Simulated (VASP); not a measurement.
# SnO2 in VASP: single point with PBE

Aim: the single point of SnO2 with PBE.

All numbers are computed with VASP 6.6.1; they aren't measurements. Logs are shortened: lines on timing, memory, paths and dates and some standing lists are left out, and cuts for length are marked.

**1. The cell of the first run**

The cell holds a slab with vacuum, 3 atoms: a = 3.189 Å, b = 3.189 Å, c = 28.534 Å, α = 90.00°, β = 90.00°, γ = 120.00°.

**2. Single point, PBE, non-collinear spin, zero start, spin-orbit coupling**

The input, INCAR:

```
  PREC = Accurate
  ENCUT = 520
  EDIFF = 1E-6
  ISMEAR = 0
  SIGMA = 0.01
  LREAL = F
  LASPH = T
  NELM = 150
  ALGO = Normal
  ISIF = 2
  LWAVE = F
  LCHARG = F
  MAGMOM = 0 0 0 0 0 0 0 0 0
  LORBIT = 11
  LSORBIT = T
  GGA_COMPAT = F
  LORBMOM = T
  LDIPOL = T
  IDIPOL = 3
  DIPOL = 0.5 0.5 0.315
  GGA = PE
  NBANDS = 39
```

The input, KPOINTS:

```
Automatic mesh
0
Gamma
  12 12 1
```

The input, POSCAR:

```
SnO2
1.0
    3.1889329045      0.0000000000      0.0000000000
   -1.5944664522      2.7616969063      0.0000000000
    0.0000000000      0.0000000000     28.5336526072
Sn O
1 2
Direct
    0.0000000000      0.0000000000      0.3154170314
    0.3333333333      0.6666666667      0.3501534818
    0.6666666667      0.3333333333      0.2806805809
```

Potentials or basis: VASP PAW PBE potentials, release 64 (Sn_d, O).

Started as:

```console
cat potpaw_PBE.64/Sn_d/POTCAR potpaw_PBE.64/O/POTCAR > POTCAR
mpirun -np 1 vasp_ncl > vasp.out
```

OUTCAR:

```text
PREC = Accurate
   ENCUT = 520
   EDIFF = 1E-6
   ISMEAR = 0
   LREAL = F
   LASPH = T
   NELM = 150
   ISIF = 2
   LORBIT = 11
   LSORBIT = T
   GGA = PE

 ion  position               nearest neighbor table
   1  0.000  0.000  0.315-   2 2.09   2 2.09   2 2.09   3 2.09   3 2.09   3 2.09
   2  0.333  0.667  0.350-   1 2.09   1 2.09   1 2.09
   3  0.667  0.333  0.281-   1 2.09   1 2.09   1 2.09

  LATTYP: Found a hexagonal cell.
 ALAT       =     3.1889329045
 C/A-ratio  =     8.9477118088

  Lattice vectors:

 A1 = (   3.1889329045,   0.0000000000,   0.0000000000)
 A2 = (  -1.5944664522,   2.7616969063,   0.0000000000)
 A3 = (   0.0000000000,   0.0000000000,  28.5336526072)

Analysis of symmetry for initial positions (statically):
=====================================================================
 Subroutine PRICEL returns:
 Original cell was already a primitive cell.

 Routine SETGRP: Setting up the symmetry group for a
 hexagonal supercell.

 Subroutine GETGRP returns: Found 12 space group operations
 (whereof  6 operations were pure point group operations)
 out of a pool of 24 trial point group operations.

The static configuration has the point symmetry C_3v.
 The point group associated with its full space group is D_3d.

Analysis of symmetry for dynamics (positions and initial velocities):
=====================================================================
 Subroutine PRICEL returns:
 Original cell was already a primitive cell.

 Routine SETGRP: Setting up the symmetry group for a
 hexagonal supercell.

 Subroutine GETGRP returns: Found 12 space group operations
 (whereof  6 operations were pure point group operations)
 out of a pool of 24 trial point group operations.

The dynamic configuration has the point symmetry C_3v.
 The point group associated with its full space group is D_3d.

Analysis of structural, dynamic, and magnetic symmetry:
=====================================================================
 Subroutine PRICEL returns:
 Original cell was already a primitive cell.

 Routine SETGRP: Setting up the symmetry group for a
 hexagonal supercell.

 Subroutine GETGRP returns: Found 12 space group operations
 (whereof  6 operations were pure point group operations)
 out of a pool of 24 trial point group operations.

The overall configuration has the point symmetry C_3v.
 The point group associated with its full space group is D_3d.

 Subroutine INISYM returns: Found 12 space group operations
 (whereof  6 operations are pure point group operations),
 and found     1 'primitive' translations

----------------------------------------------------------------------------------------

                                     Primitive cell

  volume of cell :     251.2921

  direct lattice vectors                    reciprocal lattice vectors
     3.188932905  0.000000000  0.000000000     0.313584522  0.181048108  0.000000000
    -1.594466452  2.761696906  0.000000000     0.000000000  0.362096216  0.000000000
     0.000000000  0.000000000 28.533652607     0.000000000  0.000000000  0.035046337

  length of vectors
     3.188932905  3.188932905 28.533652607     0.362096216  0.362096216  0.035046337

  position of ions in fractional coordinates (direct lattice)
     0.000000000  0.000000000  0.315417031
     0.333333333  0.666666667  0.350153482
     0.666666667  0.333333333  0.280680581

  ion indices of the primitive-cell ions
   primitive index   ion index
                 1           1
                 2           2
                 3           3

----------------------------------------------------------------------------------------

 KPOINTS: Automatic mesh

Automatic generation of k-mesh.
 Grid dimensions read from file:
 generate k-points for:   12   12    1

 Generating k-lattice:

  Cartesian coordinates                     Fractional coordinates (reciprocal lattice)
     0.026132043  0.015087342  0.000000000     0.083333333  0.000000000  0.000000000
     0.000000000  0.030174685  0.000000000     0.000000000  0.083333333  0.000000000
     0.000000000  0.000000000  0.035046337     0.000000000  0.000000000  1.000000000

  Length of vectors
     0.030174685  0.030174685  0.035046337

  Shift w.r.t. Gamma in fractional coordinates (k-lattice)
     0.000000000  0.000000000  0.000000000

 Subroutine IBZKPT returns following result:
 ===========================================

 Found     19 irreducible k-points:

 Following reciprocal coordinates:
[... 48 lines left out ...]
   PSTRESS=    0.0 pullay stress
   NELECT =      26.0000    total number of electrons
   NUPDOWN=      -1.0000    fix difference up-down
   EMIN   =  10.00;   EMAX   =-10.00  energy-range for DOS
   EFERMI =   0.00;   METHOD = LEGACY
   ISMEAR =     0;   SIGMA  =   0.01  broadening in eV -4-tet -1-fermi 0-gaus
   EFERMI_NEDOS =   21; number of points for ismear=-14 and -15
   IALGO  =     38    algorithm
   IMIX   =      4    mixing-type and parameters
     AMIX     =   0.40;   BMIX     =  1.00
     AMIX_MAG =   1.60;   BMIX_MAG =  1.00
  volume/ion in A,a.u.               =      83.76       565.27
  Fermi-wavevector in a.u.,A,eV,Ry     =   0.768552  1.452352  8.036574  0.590672
  Thomas-Fermi vector in A             =   1.869349
   LORBIT       =     11    0 simple, 1 ext, 2 COOP (PROOUT), +10 PAW based schemes
   GGA     = PE    functional components
   LHFCALC =     F    Hartree Fock is set to
   AEXX    =    0.0000 exact exchange contribution
   IVDW    =     0    specifies the selected vdW correction
   LEPSILON=     F    determine dielectric tensor
   LRPA    =     F    only Hartree local field effects (RPA)
 Gauss-broadening in eV      SIGMA  =   0.01
  energy-cutoff  :      520.00
  volume of cell :      251.29
 maximum number of plane-waves:     13630
 NGX is ok and might be reduce to    24
   NGX = 11   NGY = 11   NGZ =107

 number of electron      26.0000000 magnetization       0.0000000      0.0000000      0.0000000

 dipolmoment           0.000000      0.000000     -0.000000 electrons x Angstroem

 number of electron      25.9999994 magnetization      -0.0000000     -0.0000000     -0.0000000

 number of electron      25.9999994 magnetization      -0.0000000     -0.0000000      0.0000000

 dipolmoment           0.000000      0.000000      0.000001 electrons x Angstroem

 Free energy of the ion-electron system (eV)
  ---------------------------------------------------
  ext. energy  EPLUGINS =         0.00000000
  ---------------------------------------------------
  free energy    TOTEN  =       -18.17857651 eV

  energy without entropy =      -18.17857651  energy(sigma->0) =      -18.17857651

 E-fermi :  -6.2057     XC(G=0):  -1.9967

 val. band max:       -6.3272908796   @ k =   0.2500   0.2500   0.0000
 cond. band min:      -3.4759767722   @ k =   0.0000   0.0000   0.0000
 fundamental gap:      2.8513141074
 Fermi energy:        -6.2056715288

 k-point     1 :       0.0000    0.0000    0.0000
  band No.  band energies     occupation
      1     -26.5715      1.00000
      2     -26.5715      1.00000
      3     -26.4807      1.00000
      4     -26.4807      1.00000
      5     -25.6733      1.00000
      6     -25.6733      1.00000
[... 768 lines left out ...]
     37       6.5556      0.00000
     38       6.5557      0.00000
 [bands above 38 left out]

------------------------ aborting loop because EDIFF is reached ----------------------------------------

 vacuum level on the upper side and lower side of the slab       (xc-potential included)         0.000         0.000

  FORCE on cell =-STRESS in cart. coord.  units (eV):
  Direction    XX          YY          ZZ          XY          YZ          ZX
  --------------------------------------------------------------------------------------
  -------------------------------------------------------------------------------------
  Total        2.1634131      2.1634131      1.1206535      0.0000000      0.0000000      0.0000000
  in kB       13.7933980     13.7933980      7.1450154      0.0000000      0.0000000      0.0000000
  external PRESSURE =      11.5772705 kB  Pullay stress =       0.0000000 kB

 VOLUME and BASIS-vectors are now :
 -----------------------------------------------------------------------------
  energy-cutoff  :      520.00
  volume of cell :      251.29
      direct lattice vectors                 reciprocal lattice vectors
     3.188932905  0.000000000  0.000000000     0.313584522  0.181048108  0.000000000
    -1.594466452  2.761696906  0.000000000     0.000000000  0.362096216  0.000000000
     0.000000000  0.000000000 28.533652607     0.000000000  0.000000000  0.035046337

 POSITION                                       TOTAL-FORCE (eV/Angst)
 -----------------------------------------------------------------------------------
      0.00000      0.00000      9.00000        -0.000000      0.000000      0.000000
     -0.00000      1.84113      9.99116        -0.000000      0.000000      0.592978
      1.59447      0.92057      8.00884         0.000000     -0.000000     -0.592978
 -----------------------------------------------------------------------------------
    total drift:                                0.000000     -0.000000     -0.000027

  FREE ENERGIE OF THE ION-ELECTRON SYSTEM (eV)
  ---------------------------------------------------
  free  energy   TOTEN  =       -18.1785765055 eV

  energy  without entropy=      -18.1785765055  energy(sigma->0) =      -18.17857651

 vacuum level on the upper side and lower side of the slab         1.973         1.973

 orbital moment (x)

 # of ion     p       d       tot
 ----------------------------------------
  1         0.000  -0.000  -0.000
  2         0.000   0.000   0.000
  3         0.000   0.000   0.000
 ----------------------------------------
            0.000  -0.000  -0.000

 orbital moment (y)

 # of ion     p       d       tot
 ----------------------------------------
  1        -0.000  -0.000  -0.000
  2        -0.000   0.000  -0.000
  3        -0.000   0.000  -0.000
 ----------------------------------------
           -0.000  -0.000  -0.000

 orbital moment (z)

 # of ion     p       d       tot
 ----------------------------------------
  1         0.000   0.000   0.000
  2        -0.000   0.000  -0.000
  3         0.000   0.000   0.000
 ----------------------------------------
            0.000   0.000   0.000

 Spin-Orbit-Coupling matrix elements

 Ion:    1  E_soc:     -0.0753688
 l=   1
     0.0000000    -0.0067427    -0.0069882
    -0.0067427     0.0000000    -0.0067427
    -0.0069882    -0.0067427     0.0000000
 l=   2
     0.0000000    -0.0011368     0.0000000    -0.0011368    -0.0045617
    -0.0011368     0.0000000    -0.0034865    -0.0011290    -0.0011368
     0.0000000    -0.0034865     0.0000000    -0.0034865     0.0000000
    -0.0011368    -0.0011290    -0.0034865     0.0000000    -0.0011368
    -0.0045617    -0.0011368     0.0000000    -0.0011368     0.0000000
 l=   3
     0.0000000     0.0000000     0.0000000     0.0000000     0.0000000     0.0000000     0.0000000
     0.0000000     0.0000000     0.0000000     0.0000000     0.0000000     0.0000000     0.0000000
     0.0000000     0.0000000     0.0000000     0.0000000     0.0000000     0.0000000     0.0000000
     0.0000000     0.0000000     0.0000000     0.0000000     0.0000000     0.0000000     0.0000000
[... 29 lines left out ...]
 l=   2
     0.0000000     0.0000000     0.0000000     0.0000000     0.0000000
     0.0000000     0.0000000     0.0000000     0.0000000     0.0000000
     0.0000000     0.0000000     0.0000000     0.0000000     0.0000000
     0.0000000     0.0000000     0.0000000     0.0000000     0.0000000
     0.0000000     0.0000000     0.0000000     0.0000000     0.0000000
 l=   3
     0.0000000     0.0000000     0.0000000     0.0000000     0.0000000     0.0000000     0.0000000
     0.0000000     0.0000000     0.0000000     0.0000000     0.0000000     0.0000000     0.0000000
     0.0000000     0.0000000     0.0000000     0.0000000     0.0000000     0.0000000     0.0000000
     0.0000000     0.0000000     0.0000000     0.0000000     0.0000000     0.0000000     0.0000000
     0.0000000     0.0000000     0.0000000     0.0000000     0.0000000     0.0000000     0.0000000
     0.0000000     0.0000000     0.0000000     0.0000000     0.0000000     0.0000000     0.0000000
     0.0000000     0.0000000     0.0000000     0.0000000     0.0000000     0.0000000     0.0000000

 total charge

# of ion       s       p       d       tot
------------------------------------------
    1        0.914   1.084  10.345  12.343
    2        1.575   3.450   0.000   5.025
    3        1.575   3.450   0.000   5.025
--------------------------------------------------
tot          4.064   7.983  10.345  22.392

 magnetization (x)

# of ion       s       p       d       tot
------------------------------------------
    1        0.000   0.000   0.000   0.000
    2        0.000  -0.000   0.000  -0.000
    3        0.000  -0.000   0.000  -0.000
--------------------------------------------------
tot          0.000  -0.000   0.000  -0.000

 magnetization (y)

# of ion       s       p       d       tot
------------------------------------------
    1        0.000   0.000   0.000   0.000
    2        0.000   0.000   0.000   0.000
    3        0.000   0.000   0.000   0.000
--------------------------------------------------
tot          0.000   0.000   0.000   0.000

 magnetization (z)

# of ion       s       p       d       tot
------------------------------------------
    1        0.000   0.000   0.000   0.000
    2       -0.000   0.000   0.000  -0.000
    3       -0.000   0.000   0.000  -0.000
--------------------------------------------------
tot         -0.000   0.000   0.000  -0.000
```

Wall time 11 min (1 thread of Intel Xeon Platinum 8488C (Sapphire Rapids), shared host); peak memory 0.99 GiB.

What came out:

* Free energy: -18.1786 eV
* Largest force: 0.593 eV/Å
* Net moment: 0.00 μB per cell
* Valence electrons inside the program's atomic spheres: Sn 12.34; O 5.03

Forces in eV/Å, atoms in the order of the input:
```
Sn   0.000  0.000  0.000
O    0.000  0.000  0.593
O    0.000  0.000 -0.593
```

Moments on the atoms (μB; x, y, z):
```
Sn  0.00 0.00 0.00
O   0.00 0.00 0.00
O   0.00 0.00 0.00
```
